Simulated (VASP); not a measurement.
# TaS2 in VASP: single point with PBEsol+D4

Aim: the single point of TaS2 with PBEsol+D4.

Program: VASP 6.6.1. These are calculated values, not measurements. Logs are shortened: lines on timing, memory, paths and dates and some standing lists are left out, and cuts for length are marked.

## Step 1: The cell of the first run

The cell holds a slab with vacuum, 3 atoms: a = 3.268 Å, b = 3.268 Å, c = 24.680 Å, α = 90.00°, β = 90.00°, γ = 120.00°.

## Step 2: Single point, PBEsol+D4

File INCAR:

```
PREC = Accurate
ENCUT = 400
EDIFF = 1E-6
ISMEAR = 0
SIGMA = 0.04
LREAL = F
LASPH = T
NELM = 120
ALGO = Normal
ISIF = 2
LWAVE = F
LCHARG = T
LDIPOL = T
IDIPOL = 3
DIPOL = 0.5 0.5 0.625
GGA = PS
IVDW = 13
LELF = T
LVHAR = T
LVACPOTAV = T
NBANDS = 18
GGA_COMPAT = F
NELMDL = -8
```

File KPOINTS:

```
regular mesh
0
Gamma
  12 12 1
```

File POSCAR:

```
TaS2
1.0
    3.2678454679      0.0000000000      0.0000000000
   -1.6339227340      2.8300371909      0.0000000000
    0.0000000000      0.0000000000     24.6800000000
S Ta
2 1
Direct
    0.3333333333      0.6666666667      0.5614795798
    0.3333333333      0.6666666667      0.6883702422
    0.0000000000      0.0000000000      0.6247898952
```

Potentials or basis: VASP PAW PBE potentials, release 64 (S, Ta_pv).

The run is started by

```bash
cat potpaw_PBE.64/S/POTCAR potpaw_PBE.64/Ta_pv/POTCAR > POTCAR
mpirun -np 1 vasp_std > vasp.out
```

OUTCAR:

```text
PREC = Accurate
   ENCUT = 400
   EDIFF = 1E-6
   ISMEAR = 0
   LREAL = F
   LASPH = T
   NELM = 120
   ISIF = 2
   GGA = PS
   IVDW = 13
   NELMDL = -8

 ion  position               nearest neighbor table
   1  0.333  0.667  0.561-   3 2.45   3 2.45   3 2.45
   2  0.333  0.667  0.688-   3 2.45   3 2.45   3 2.45
   3  0.000  0.000  0.625-   1 2.45   1 2.45   1 2.45   2 2.45   2 2.45   2 2.45

  LATTYP: Found a hexagonal cell.
 ALAT       =     3.2678454679
 C/A-ratio  =     7.5523767089

  Lattice vectors:

 A1 = (   3.2678454679,   0.0000000000,   0.0000000000)
 A2 = (  -1.6339227340,   2.8300371909,   0.0000000000)
 A3 = (   0.0000000000,   0.0000000000,  24.6800000000)

Analysis of symmetry for initial positions (statically):
=====================================================================
 Subroutine PRICEL returns:
 Original cell was already a primitive cell.

 Routine SETGRP: Setting up the symmetry group for a
 hexagonal supercell.

 Subroutine GETGRP returns: Found  6 space group operations
 (whereof  6 operations were pure point group operations)
 out of a pool of 24 trial point group operations.

The static configuration has the point symmetry C_3v.

Analysis of symmetry for dynamics (positions and initial velocities):
=====================================================================
 Subroutine PRICEL returns:
 Original cell was already a primitive cell.

 Routine SETGRP: Setting up the symmetry group for a
 hexagonal supercell.

 Subroutine GETGRP returns: Found  6 space group operations
 (whereof  6 operations were pure point group operations)
 out of a pool of 24 trial point group operations.

The dynamic configuration has the point symmetry C_3v.

 Subroutine INISYM returns: Found  6 space group operations
 (whereof  6 operations are pure point group operations),
 and found     1 'primitive' translations

----------------------------------------------------------------------------------------

                                     Primitive cell

  volume of cell :     228.2437

  direct lattice vectors                    reciprocal lattice vectors
     3.267845468  0.000000000  0.000000000     0.306012022  0.176676123  0.000000000
    -1.633922734  2.830037191  0.000000000     0.000000000  0.353352247  0.000000000
     0.000000000  0.000000000 24.680000000     0.000000000  0.000000000  0.040518639

  length of vectors
     3.267845468  3.267845468 24.680000000     0.353352247  0.353352247  0.040518639

  position of ions in fractional coordinates (direct lattice)
     0.333333333  0.666666667  0.561479580
     0.333333333  0.666666667  0.688370242
     0.000000000  0.000000000  0.624789895

  ion indices of the primitive-cell ions
   primitive index   ion index
                 1           1
                 2           2
                 3           3

----------------------------------------------------------------------------------------

 KPOINTS: regular mesh

Automatic generation of k-mesh.
 Grid dimensions read from file:
 generate k-points for:   12   12    1

 Generating k-lattice:

  Cartesian coordinates                     Fractional coordinates (reciprocal lattice)
     0.025501002  0.014723010  0.000000000     0.083333333 -0.000000000  0.000000000
     0.000000000  0.029446021  0.000000000     0.000000000  0.083333333  0.000000000
     0.000000000  0.000000000  0.040518639     0.000000000  0.000000000  1.000000000

  Length of vectors
     0.029446021  0.029446021  0.040518639

  Shift w.r.t. Gamma in fractional coordinates (k-lattice)
     0.000000000  0.000000000  0.000000000

 Subroutine IBZKPT returns following result:
 ===========================================

 Found     19 irreducible k-points:

 Following reciprocal coordinates:
            Coordinates               Weight
  0.000000  0.000000  0.000000      1.000000
  0.083333  0.000000  0.000000      6.000000
  0.166667  0.000000  0.000000      6.000000
  0.250000  0.000000  0.000000      6.000000
  0.333333  0.000000  0.000000      6.000000
  0.416667  0.000000  0.000000      6.000000
[... 11 lines left out ...]
  0.333333  0.250000  0.000000     12.000000
  0.333333  0.333333  0.000000      2.000000
   k-points           NKPTS =     19   k-points in BZ     NKDIM =     19   number of bands    NBANDS=     18
   number of dos      NEDOS =    301   number of ions     NIONS =      3
   total plane-waves  NPLWV =  93312
   dimension x,y,z NGX =    24 NGY =   24 NGZ =  162
   dimension x,y,z NGXF=    48 NGYF=   48 NGZF=  324
   ions per type =               2   1
   NGX,Y,Z   is equivalent  to a cutoff of  12.21, 12.21, 10.91 a.u.
   NGXF,Y,Z  is equivalent  to a cutoff of  24.42, 24.42, 21.82 a.u.
 SYSTEM =  unknown system
   PREC   = accura    normal or accurate (medium, high low for compatibility)
   ISTART =      0    job   : 0-new  1-cont  2-samecut
   ICHARG =      2    charge: 1-file 2-atom 10-const
   ISPIN  =      1    spin polarized calculation?
   LNONCOLLINEAR =      F non collinear calculations
   LSORBIT =      F    spin-orbit coupling
   LASPH  =      T    aspherical Exc in radial PAW
   ENCUT  =  400.0 eV  29.40 Ry    5.42 a.u.   5.33  5.33 40.25*2*pi/ulx,y,z
   NELM   =    120;   NELMIN=  2; NELMDL= -8     # of ELM steps
   EDIFF  = 0.1E-05   stopping-criterion for ELM
   LREAL  =      F    real-space projection
   EDIFFG = 0.1E-04   stopping-criterion for IOM
   NSW    =      0    number of steps for IOM
   IBRION =     -1    ionic relax: 0-MD 1-quasi-New 2-CG
   NFREE  =      0    steps in history (QN), initial steepest desc. (CG)
   ISIF   =      2    stress and relaxation
   ISYM   =      2    0-nonsym 1-usesym 2-fastsym
   POTIM  = 0.5000    time-step for ionic-motion
   TEBEG  =    0.0;   TEEND  =   0.0 temperature during run
   PSTRESS=    0.0 pullay stress
   NELECT =      23.0000    total number of electrons
   NUPDOWN=      -1.0000    fix difference up-down
   EMIN   =  10.00;   EMAX   =-10.00  energy-range for DOS
   EFERMI =   0.00;   METHOD = LEGACY
   ISMEAR =     0;   SIGMA  =   0.04  broadening in eV -4-tet -1-fermi 0-gaus
   EFERMI_NEDOS =   21; number of points for ismear=-14 and -15
   IALGO  =     38    algorithm
   IMIX   =      4    mixing-type and parameters
     AMIX     =   0.40;   BMIX     =  1.00
     AMIX_MAG =   1.60;   BMIX_MAG =  1.00
  volume/ion in A,a.u.               =      76.08       513.42
  Fermi-wavevector in a.u.,A,eV,Ry     =   0.761818  1.439627  7.896366  0.580367
  Thomas-Fermi vector in A             =   1.861142
   LORBIT       =      0    0 simple, 1 ext, 2 COOP (PROOUT), +10 PAW based schemes
   GGA     = PS    functional components
   LHFCALC =     F    Hartree Fock is set to
   AEXX    =    0.0000 exact exchange contribution
   IVDW    =    13    specifies the selected vdW correction
   LEPSILON=     F    determine dielectric tensor
   LRPA    =     F    only Hartree local field effects (RPA)
 non-spin polarized calculation
 Gauss-broadening in eV      SIGMA  =   0.04
  energy-cutoff  :      400.00
  volume of cell :      228.24
 maximum number of plane-waves:      4197
 NGX is ok and might be reduce to    24
   NGX = 11   NGY = 11   NGZ = 81

 dipolmoment           0.000000      0.000000     -0.000001 electrons x Angstroem

 number of electron      23.0000001 magnetization

 dipolmoment           0.000000      0.000000      0.000813 electrons x Angstroem

 Free energy of the ion-electron system (eV)
  ---------------------------------------------------
  ext. energy  EPLUGINS =         0.00000000
  ---------------------------------------------------
  free energy    TOTEN  =       -24.58742550 eV

  energy without entropy =      -24.58610285  energy(sigma->0) =      -24.58676418

 E-fermi :  -3.2895     XC(G=0):  -3.0420

 val. band max:       -3.2953971304   @ k =   0.2500   0.0000   0.0000
 cond. band min:      -3.1927057655   @ k =   0.3333   0.1667   0.0000
 fundamental gap:      0.1026913649
 Fermi energy:        -3.2894711853

 k-point     1 :       0.0000    0.0000    0.0000
  band No.  band energies     occupation
      1     -37.5981      2.00000
      2     -37.4374      2.00000
      3     -37.4374      2.00000
      4     -17.4244      2.00000
      5     -15.7931      2.00000
      6      -9.0262      2.00000
[... 10 lines left out ...]
     17       1.6649      0.00000
     18       2.4270      0.00000

 k-point     2 :       0.0833    0.0000    0.0000
  band No.  band energies     occupation
      1     -37.5932      2.00000
      2     -37.4632      2.00000
      3     -37.4432      2.00000
      4     -17.3167      2.00000
      5     -15.7602      2.00000
      6      -8.8969      2.00000
[... 10 lines left out ...]
     17       2.1135      0.00000
     18       2.5606      0.00000

 k-point     3 :       0.1667    0.0000    0.0000
  band No.  band energies     occupation
      1     -37.5798      2.00000
      2     -37.5330      2.00000
      3     -37.4592      2.00000
      4     -17.0118      2.00000
      5     -15.6673      2.00000
      6      -8.5467      2.00000
[... 10 lines left out ...]
     17       2.7865      0.00000
     18       2.9420      0.00000

 k-point     4 :       0.2500    0.0000    0.0000
  band No.  band energies     occupation
      1     -37.6268      2.00000
      2     -37.5615      2.00000
      3     -37.4808      2.00000
      4     -16.5643      2.00000
      5     -15.5318      2.00000
      6      -8.1855      2.00000
[... 270 lines left out ...]
      4     -15.5161      2.00000
      5     -15.1994      2.00000
      6      -8.4001      2.00000
[... 10 lines left out ...]
     17       4.0262      0.00000
     18       4.9917      0.00000

 k-point    18 :       0.3333    0.2500    0.0000
  band No.  band energies     occupation
      1     -37.7459      2.00000
      2     -37.6319      2.00000
      3     -37.5179      2.00000
      4     -15.2945      2.00000
      5     -15.1241      2.00000
      6      -8.3592      2.00000
[... 10 lines left out ...]
     17       3.5779      0.00000
     18       4.8290      0.00000

 k-point    19 :       0.3333    0.3333    0.0000
  band No.  band energies     occupation
      1     -37.7181      2.00000
      2     -37.6752      2.00000
      3     -37.5154      2.00000
      4     -15.2140      2.00000
      5     -15.0917      2.00000
      6      -8.3912      2.00000
[... 10 lines left out ...]
     17       3.8852      0.00000
     18       4.2015      0.00000

------------------------ aborting loop because EDIFF is reached ----------------------------------------

  DFT-D4 for vdW energy calculation

  Edisp (eV):   -0.37370

  FORCE on cell =-STRESS in cart. coord.  units (eV):
  Direction    XX          YY          ZZ          XY          YZ          ZX
  --------------------------------------------------------------------------------------
  -------------------------------------------------------------------------------------
  Total       0.55053     0.55053    -0.00577    -0.00000     0.00000     0.00000
  in kB       3.86449     3.86449    -0.04047    -0.00000     0.00000     0.00000
  external pressure =        2.56 kB  Pullay stress =        0.00 kB

 VOLUME and BASIS-vectors are now :
 -----------------------------------------------------------------------------
  energy-cutoff  :      400.00
  volume of cell :      228.24
      direct lattice vectors                 reciprocal lattice vectors
     3.267845468  0.000000000  0.000000000     0.306012022  0.176676123  0.000000000
    -1.633922734  2.830037191  0.000000000     0.000000000  0.353352247  0.000000000
     0.000000000  0.000000000 24.680000000     0.000000000  0.000000000  0.040518639

 POSITION                                       TOTAL-FORCE (eV/Angst)
 -----------------------------------------------------------------------------------
     -0.00000      1.88669     13.85732        -0.000000      0.000000     -0.045875
     -0.00000      1.88669     16.98898         0.000000     -0.000000     -0.036117
      0.00000      0.00000     15.41981         0.000000      0.000000      0.081992
 -----------------------------------------------------------------------------------
    total drift:                                0.000000     -0.000000     -0.000157

  FREE ENERGIE OF THE ION-ELECTRON SYSTEM (eV)
  ---------------------------------------------------
  free  energy   TOTEN  =       -24.9611265216 eV

  energy  without entropy=      -24.9598038704  energy(sigma->0) =      -24.96046520

 vacuum level on the upper side and lower side of the slab         2.664         2.648
```

Wall time 69 s (1 thread of Intel Xeon 8481C, shared host); peak memory 0.3 GiB.

Results:

```
Free energy                : -24.9611 eV
Largest force              : 0.082 eV/Å
Band gap on the k mesh     : zero (an odd number of electrons rules out a gap without spin polarisation)
Dispersion energy per atom : -0.125 eV
```

Forces in eV/Å, atoms in the order of the input:
```
S    0.000  0.000 -0.046
S    0.000  0.000 -0.036
Ta   0.000  0.000  0.082
```

Caveat: the PAW data sets were made with another functional, which shifts forces and pressure a little; spin-orbit coupling is left out, which moves the levels of the heavy elements; an odd number of electrons without spin polarisation forces a metal; a magnetic or distorted state may lie lower.

The gap in the log of VASP goes by the Fermi energy; the results here count the filled bands.